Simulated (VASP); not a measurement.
# Bi2TeSe2 in VASP: single point with PBE

Aim: the single point of Bi2TeSe2 with PBE.

All numbers are computed with VASP 6.6.1; they aren't measurements. Logs are shortened: lines on timing, memory, paths and dates and some standing lists are left out, and cuts for length are marked.

## (1) The cell of the first run

The cell holds a slab with vacuum, 5 atoms: a = 4.183 Å, b = 4.183 Å, c = 20.094 Å, α = 90.00°, β = 90.00°, γ = 120.00°.

## (2) Single point, PBE

The input, INCAR:

```
SYSTEM = Bi2TeSe2
  PREC = Accurate
  ENCUT = 400
  EDIFF = 1E-6
  ISMEAR = 0
  SIGMA = 0.05
  LREAL = .False.
  LASPH = .True.
  NELM = 120
  ALGO = Normal
  ISIF = 2
  LWAVE = .False.
  LCHARG = .False.
  GGA = PE
  NBANDS = 32
  GGA_COMPAT = .False.
  NELMDL = -8
```

The input, KPOINTS:

```
regular mesh
0
Gamma
  18 18 1
  0 0 0
```

The input, POSCAR:

```
Bi2TeSe2
1.0
    4.1830024800      0.0000000000      0.0000000000
   -2.0915012400      3.6225864200      0.0000000000
    0.0000000000      0.0000000000     20.0938858300
Bi Te Se
2 1 2
Direct
    0.3333333300      0.6666666700      0.5938564200
    0.6666666700      0.3333333300      0.4061435800
    0.0000000000      0.0000000000      0.5000000000
    0.3333333300      0.6666666700      0.3234814800
    0.6666666700      0.3333333300      0.6765185200
```

Potentials or basis: VASP PAW PBE potentials, release 64 (Bi_d, Te, Se).

The run is started by

```sh
$ cat potpaw_PBE.64/Bi_d/POTCAR potpaw_PBE.64/Te/POTCAR potpaw_PBE.64/Se/POTCAR > POTCAR
$ mpirun -np 1 vasp_std > vasp.out
```

OUTCAR:

```text
SYSTEM = Bi2TeSe2
   PREC = Accurate
   ENCUT = 400
   EDIFF = 1E-6
   ISMEAR = 0
   LREAL = .False.
   LASPH = .True.
   NELM = 120
   ISIF = 2
   GGA = PE
   NELMDL = -8

 ion  position               nearest neighbor table
   1  0.333  0.667  0.594-   5 2.93   5 2.93   5 2.93   3 3.06   3 3.06   3 3.06
   2  0.667  0.333  0.406-   4 2.93   4 2.93   4 2.93   3 3.06   3 3.06   3 3.06
   3  0.000  0.000  0.500-   1 3.06   2 3.06   2 3.06   1 3.06   2 3.06   1 3.06
   4  0.333  0.667  0.323-   2 2.93   2 2.93   2 2.93
   5  0.667  0.333  0.677-   1 2.93   1 2.93   1 2.93

  LATTYP: Found a hexagonal cell.
 ALAT       =     4.1830024800
 C/A-ratio  =     4.8036992390

  Lattice vectors:

 A1 = (   4.1830024800,   0.0000000000,   0.0000000000)
 A2 = (  -2.0915012400,   3.6225864200,   0.0000000000)
 A3 = (   0.0000000000,   0.0000000000,  20.0938858300)

Analysis of symmetry for initial positions (statically):
=====================================================================
 Subroutine PRICEL returns:
 Original cell was already a primitive cell.

 Routine SETGRP: Setting up the symmetry group for a
 hexagonal supercell.

 Subroutine GETGRP returns: Found 12 space group operations
 (whereof 12 operations were pure point group operations)
 out of a pool of 24 trial point group operations.

The static configuration has the point symmetry D_3d.

Analysis of symmetry for dynamics (positions and initial velocities):
=====================================================================
 Subroutine PRICEL returns:
 Original cell was already a primitive cell.

 Routine SETGRP: Setting up the symmetry group for a
 hexagonal supercell.

 Subroutine GETGRP returns: Found 12 space group operations
 (whereof 12 operations were pure point group operations)
 out of a pool of 24 trial point group operations.

The dynamic configuration has the point symmetry D_3d.

 Subroutine INISYM returns: Found 12 space group operations
 (whereof 12 operations are pure point group operations),
 and found     1 'primitive' translations

----------------------------------------------------------------------------------------

                                     Primitive cell

  volume of cell :     304.4884

  direct lattice vectors                    reciprocal lattice vectors
     4.183002480  0.000000000  0.000000000     0.239062732  0.138022932  0.000000000
    -2.091501240  3.622586420  0.000000000     0.000000000  0.276045864  0.000000000
     0.000000000  0.000000000 20.093885830     0.000000000  0.000000000  0.049766382

  length of vectors
     4.183002480  4.183002487 20.093885830     0.276045865  0.276045864  0.049766382

  position of ions in fractional coordinates (direct lattice)
     0.333333330  0.666666670  0.593856420
     0.666666670  0.333333330  0.406143580
     0.000000000  0.000000000  0.500000000
     0.333333330  0.666666670  0.323481480
     0.666666670  0.333333330  0.676518520

  ion indices of the primitive-cell ions
   primitive index   ion index
                 1           1
                 2           2
                 3           3
                 4           4
                 5           5

----------------------------------------------------------------------------------------

 KPOINTS: regular mesh

Automatic generation of k-mesh.
 Grid dimensions read from file:
 generate k-points for:   18   18    1

 Generating k-lattice:

  Cartesian coordinates                     Fractional coordinates (reciprocal lattice)
     0.013281263  0.007667941  0.000000000     0.055555556  0.000000000  0.000000000
     0.000000000  0.015335881  0.000000000     0.000000000  0.055555556  0.000000000
     0.000000000  0.000000000  0.049766382     0.000000000  0.000000000  1.000000000

  Length of vectors
     0.015335881  0.015335881  0.049766382

  Shift w.r.t. Gamma in fractional coordinates (k-lattice)
     0.000000000  0.000000000  0.000000000

 Subroutine IBZKPT returns following result:
 ===========================================

 Found     37 irreducible k-points:

 Following reciprocal coordinates:
            Coordinates               Weight
  0.000000  0.000000  0.000000      1.000000
  0.055556 -0.000000  0.000000      6.000000
  0.111111 -0.000000  0.000000      6.000000
  0.166667 -0.000000  0.000000      6.000000
  0.222222 -0.000000  0.000000      6.000000
  0.277778  0.000000  0.000000      6.000000
[... 16 lines left out ...]
  0.333333  0.111111  0.000000     12.000000
  0.388889  0.111111  0.000000     12.000000
 [... further k-points ...]
   k-points           NKPTS =     37   k-points in BZ     NKDIM =     37   number of bands    NBANDS=     32
   number of dos      NEDOS =    301   number of ions     NIONS =      5
   total plane-waves  NPLWV = 109760
   dimension x,y,z NGX =    28 NGY =   28 NGZ =  140
   dimension x,y,z NGXF=    56 NGYF=   56 NGZF=  280
   ions per type =               2   1   2
   NGX,Y,Z   is equivalent  to a cutoff of  11.13, 11.13, 11.58 a.u.
   NGXF,Y,Z  is equivalent  to a cutoff of  22.26, 22.26, 23.17 a.u.
 SYSTEM =  Bi2TeSe2
   PREC   = accura    normal or accurate (medium, high low for compatibility)
   ISTART =      0    job   : 0-new  1-cont  2-samecut
   ICHARG =      2    charge: 1-file 2-atom 10-const
   ISPIN  =      1    spin polarized calculation?
   LNONCOLLINEAR =      F non collinear calculations
   LSORBIT =      F    spin-orbit coupling
   LASPH  =      T    aspherical Exc in radial PAW
   ENCUT  =  400.0 eV  29.40 Ry    5.42 a.u.   6.82  6.82 32.77*2*pi/ulx,y,z
   NELM   =    120;   NELMIN=  2; NELMDL= -8     # of ELM steps
   EDIFF  = 0.1E-05   stopping-criterion for ELM
   LREAL  =      F    real-space projection
   EDIFFG = 0.1E-04   stopping-criterion for IOM
   NSW    =      0    number of steps for IOM
   IBRION =     -1    ionic relax: 0-MD 1-quasi-New 2-CG
   NFREE  =      0    steps in history (QN), initial steepest desc. (CG)
   ISIF   =      2    stress and relaxation
   ISYM   =      2    0-nonsym 1-usesym 2-fastsym
   POTIM  = 0.5000    time-step for ionic-motion
   TEBEG  =    0.0;   TEEND  =   0.0 temperature during run
   PSTRESS=    0.0 pullay stress
   NELECT =      48.0000    total number of electrons
   NUPDOWN=      -1.0000    fix difference up-down
   EMIN   =  10.00;   EMAX   =-10.00  energy-range for DOS
   EFERMI =   0.00;   METHOD = LEGACY
   ISMEAR =     0;   SIGMA  =   0.05  broadening in eV -4-tet -1-fermi 0-gaus
   EFERMI_NEDOS =   21; number of points for ismear=-14 and -15
   IALGO  =     38    algorithm
   IMIX   =      4    mixing-type and parameters
     AMIX     =   0.40;   BMIX     =  1.00
     AMIX_MAG =   1.60;   BMIX_MAG =  1.00
  volume/ion in A,a.u.               =      60.90       410.96
  Fermi-wavevector in a.u.,A,eV,Ry     =   0.884365  1.671208 10.641141  0.782102
  Thomas-Fermi vector in A             =   2.005255
   LORBIT       =      0    0 simple, 1 ext, 2 COOP (PROOUT), +10 PAW based schemes
   GGA     = PE    functional components
   LHFCALC =     F    Hartree Fock is set to
   AEXX    =    0.0000 exact exchange contribution
   IVDW    =     0    specifies the selected vdW correction
   LEPSILON=     F    determine dielectric tensor
   LRPA    =     F    only Hartree local field effects (RPA)
 non-spin polarized calculation
 Gauss-broadening in eV      SIGMA  =   0.05
  energy-cutoff  :      400.00
  volume of cell :      304.49
 maximum number of plane-waves:      5566
 NGX is ok and might be reduce to    28
   NGX = 13   NGY = 13   NGZ = 65

 number of electron      48.0000008 magnetization

 Free energy of the ion-electron system (eV)
  ---------------------------------------------------
  ext. energy  EPLUGINS =         0.00000000
  ---------------------------------------------------
  free energy    TOTEN  =       -18.97280530 eV

  energy without entropy =      -18.97280530  energy(sigma->0) =      -18.97280530

 E-fermi :  -0.3269     XC(G=0):  -5.1295

 val. band max:       -0.6369001476   @ k =   0.1667   0.0556   0.0000
 cond. band min:       0.4091491117   @ k =   0.0000   0.0000   0.0000
 fundamental gap:      1.0460492593
 Fermi energy:        -0.3269316936

 k-point     1 :       0.0000    0.0000    0.0000
  band No.  band energies     occupation
      1     -23.2964      2.00000
      2     -23.2964      2.00000
      3     -23.2923      2.00000
      4     -23.2923      2.00000
      5     -23.2846      2.00000
      6     -23.2819      2.00000
[... 24 lines left out ...]
     31       4.8168      0.00000
     32       5.0490      0.00000

 k-point     2 :       0.0556   -0.0000    0.0000
  band No.  band energies     occupation
      1     -23.2968      2.00000
      2     -23.2957      2.00000
      3     -23.2926      2.00000
      4     -23.2916      2.00000
      5     -23.2842      2.00000
      6     -23.2816      2.00000
[... 24 lines left out ...]
     31       4.8738      0.00000
     32       5.0350      0.00000

 k-point     3 :       0.1111   -0.0000    0.0000
  band No.  band energies     occupation
      1     -23.2981      2.00000
      2     -23.2940      2.00000
      3     -23.2936      2.00000
      4     -23.2898      2.00000
      5     -23.2831      2.00000
      6     -23.2811      2.00000
[... 24 lines left out ...]
     31       4.8536      0.00000
     32       5.0067      0.00000

 k-point     4 :       0.1667   -0.0000    0.0000
  band No.  band energies     occupation
      1     -23.3004      2.00000
      2     -23.2953      2.00000
      3     -23.2916      2.00000
      4     -23.2874      2.00000
      5     -23.2827      2.00000
      6     -23.2804      2.00000
[... 654 lines left out ...]
     31       4.4498      0.00000
     32       5.8237      0.00000

 k-point    23 :       0.3333    0.1111    0.0000
  band No.  band energies     occupation
      1     -23.3112      2.00000
      2     -23.3038      2.00000
      3     -23.2895      2.00000
      4     -23.2868      2.00000
      5     -23.2828      2.00000
      6     -23.2813      2.00000
[... 24 lines left out ...]
     31       4.6717      0.00000
     32       5.9687      0.00000

 k-point    24 :       0.3889    0.1111    0.0000
  band No.  band energies     occupation
      1     -23.3129      2.00000
      2     -23.3050      2.00000
      3     -23.2899      2.00000
      4     -23.2874      2.00000
      5     -23.2827      2.00000
      6     -23.2816      2.00000
[... 24 lines left out ...]
     31       4.7937      0.00000
     32       5.9848      0.00000

 [... further k-points ...]

------------------------ aborting loop because EDIFF is reached ----------------------------------------

  FORCE on cell =-STRESS in cart. coord.  units (eV):
  Direction    XX          YY          ZZ          XY          YZ          ZX
  --------------------------------------------------------------------------------------
  -------------------------------------------------------------------------------------
  Total        3.7060228      3.7060229      3.9191784     -0.0000000     -0.0000000      0.0000000
  in kB       19.5005952     19.5005953     20.6221913     -0.0000000     -0.0000000      0.0000000
  external PRESSURE =      19.8744606 kB  Pullay stress =       0.0000000 kB

 VOLUME and BASIS-vectors are now :
 -----------------------------------------------------------------------------
  energy-cutoff  :      400.00
  volume of cell :      304.49
      direct lattice vectors                 reciprocal lattice vectors
     4.183002480  0.000000000  0.000000000     0.239062732  0.138022932  0.000000000
    -2.091501240  3.622586420  0.000000000     0.000000000  0.276045864  0.000000000
     0.000000000  0.000000000 20.093885830     0.000000000  0.000000000  0.049766382

 POSITION                                       TOTAL-FORCE (eV/Angst)
 -----------------------------------------------------------------------------------
     -0.00000      2.41506     11.93288        -0.000000      0.000000      1.984480
      2.09150      1.20753      8.16100         0.000000     -0.000000     -1.984480
      0.00000      0.00000     10.04694         0.000000      0.000000     -0.000000
     -0.00000      2.41506      6.50000         0.000000     -0.000000      0.493430
      2.09150      1.20753     13.59389         0.000000      0.000000     -0.493430
 -----------------------------------------------------------------------------------
    total drift:                                0.000000      0.000000     -0.000000

  FREE ENERGIE OF THE ION-ELECTRON SYSTEM (eV)
  ---------------------------------------------------
  free  energy   TOTEN  =       -18.9728053050 eV

  energy  without entropy=      -18.9728053050  energy(sigma->0) =      -18.97280530
```

It took 5.9 min on 1 thread of Intel Xeon 8259CL, shared host; peak memory 0.48 GiB.

Results:

* Free energy: -18.9728 eV
* Largest force: 1.984 eV/Å
* Band gap on the k mesh: 1.05 eV (least direct gap 1.38 eV)

Forces on the atoms (eV/Å):
```
Bi   0.000  0.000  1.984
Bi   0.000  0.000 -1.984
Te   0.000  0.000  0.000
Se   0.000  0.000  0.493
Se   0.000  0.000 -0.493
```

Caveat: there is no dipole correction, which matters where the two faces differ; spin-orbit coupling is left out, which moves the levels of the heavy elements.
